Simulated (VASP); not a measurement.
Input of a VASP 6.6.1 run:

INCAR

```
SYSTEM = CuAu
ALGO = Fast ; EDIFF = 1E-7
ENCUT = 520 ; GGA = PS
ISIF = 2 ; ISMEAR = 0
LASPH = .True. ; LCHARG = .False.
LREAL = .False. ; LWAVE = .False.
NBANDS = 18 ; NELM = 80
PREC = Accurate ; SIGMA = 0.15
```

File KPOINTS:

```
k-points
0
Gamma
  18 18 14
  0 0 0
```

Contents of POSCAR:

```
CuAu
1.0
    2.8840000000      0.0000000000      0.0000000000
    0.0000000000      2.8840000000      0.0000000000
    0.0000000000      0.0000000000      3.6700000000
Cu Au
1 1
Direct
    0.5000000000      0.5000000000      0.5000000000
    0.0000000000      0.0000000000      0.0000000000
```

Potentials or basis: VASP PAW PBE potentials, release 64 (Cu, Au).

Run with:

```console
$ cat potpaw_PBE.64/Cu/POTCAR potpaw_PBE.64/Au/POTCAR > POTCAR
$ mpirun -np 1 vasp_std > vasp.out
```

(1) Estimate the pressure.

(2) Estimate the band gap on the k mesh.

Results:

(1) -10.0 GPa.

(2) zero (bands 11 and 12 overlap by 6.92 eV).

Caveat: the cell differs from its parent crystal (strain +0.0300 x Voigt [1, 1, 0, 0, 0, 0]); the cell stands under tension; the PAW data sets were made with another functional, which shifts forces and pressure a little; spin-orbit coupling is left out, which moves the levels of the heavy elements.

Time and hardware: the PBEsol single point behind this (2 atoms in its input) needed 4.2 min on one MPI rank of AMD EPYC 9R14 (Zen 4). The host was shared, so the time is rough.
